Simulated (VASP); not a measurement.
# Cd6Se5S (an interface model): single point with PBEsol

The system is Cd6Se5S (an interface model).

```
CELL_PARAMETERS angstrom
0.00000 0.00000 6.71063
4.12350 0.00000 0.00000
0.00000 22.78066 0.00000
ATOMIC_POSITIONS crystal
Cd 0.49979 0.50000 0.05225
Cd 0.49979 0.00000 0.20901
Cd 0.49979 0.50000 0.37766
Cd 0.49979 0.00000 0.54631
Cd 0.49979 0.50000 0.71496
Cd 0.49979 0.00000 0.88360
Cd 0.99979 0.00000 0.10451
Cd 0.99979 0.50000 0.26523
Cd 0.99979 0.00000 0.43388
Cd 0.99979 0.50000 0.60252
Cd 0.99979 0.00000 0.77117
Cd 0.99979 0.50000 0.93982
S 0.37621 0.00000 0.10451
S 0.87621 0.50000 0.05225
Se 0.37621 0.50000 0.26523
Se 0.37621 0.00000 0.43388
Se 0.37621 0.50000 0.60252
Se 0.37621 0.00000 0.77117
Se 0.37621 0.50000 0.93982
Se 0.87621 0.00000 0.20901
Se 0.87621 0.50000 0.37766
Se 0.87621 0.00000 0.54631
Se 0.87621 0.50000 0.71496
Se 0.87621 0.00000 0.88360
```

```yaml
Program: VASP 6.6.1
Task: single point
Functional: PBEsol
Potentials_or_basis: VASP PAW PBE potentials, release 64 (Cd, S, Se)
Cutoff: 400 eV
k_mesh: 4 × 6 × 1
Occupations: fermi-dirac, width 0.05 eV
Spin: no spin polarisation
Dipole_correction: no
Further_INCAR_settings: ALGO = Normal; EDIFF = 1e-06; NBANDS = 126
```

* Pressure: 3.3 GPa
* Largest force: 0.906 eV/Å
* Band gap on the k mesh: 0.61 eV

Forces on the atoms (eV/Å):
```
Cd   0.000 -0.108  0.063
Cd   0.000 -0.293 -0.391
Cd   0.000 -0.440 -0.377
Cd   0.000 -0.426 -0.364
Cd   0.000 -0.423 -0.362
Cd   0.000 -0.420 -0.362
Cd   0.000 -0.677  0.179
Cd   0.000  0.469 -0.324
Cd   0.000  0.421 -0.354
Cd   0.000  0.419 -0.359
Cd   0.000  0.419 -0.359
Cd   0.000  0.764 -0.486
S    0.000 -0.131 -0.018
S    0.000 -0.623  0.135
Se   0.000  0.600  0.386
Se   0.000  0.535  0.362
Se   0.000  0.527  0.361
Se   0.000  0.525  0.361
Se   0.000  0.563  0.358
Se   0.000  0.368  0.114
Se   0.000 -0.534  0.360
Se   0.000 -0.524  0.361
Se   0.000 -0.521  0.361
Se   0.000 -0.491  0.353
```

Stress tensor (GPa, compression positive):
```
 4.29  0.00  0.00
 0.00 -0.17 -0.06
 0.00 -0.06  5.65
```

Levels at points of the mesh, in eV from the valence-band top:
| k point | band 106 | band 107 | band 108 | band 109 | band 110 | band 111 |
| --- | --- | --- | --- | --- | --- | --- |
| (0.00, 0.00, 0.00) | -0.14 | -0.11 | 0.00 | 0.61 | 1.90 | 1.96 |
| (0.50, 0.00, 0.00) | -0.71 | -0.51 | -0.50 | 2.24 | 2.24 | 2.99 |
| (0.00, 0.50, 0.00) | -1.17 | -1.14 | -1.13 | 3.05 | 3.06 | 3.14 |
| (0.50, 0.50, 0.00) | -1.32 | -1.31 | -1.29 | 2.91 | 2.92 | 2.92 |

Wall time 40 min on 1 thread of Intel Xeon 8259CL, on a shared host, peak memory 0.72 GiB.

Caveat: semilocal functionals underestimate gaps, and a narrow one can read as zero; the PAW data sets were made with another functional, which shifts forces and pressure a little.
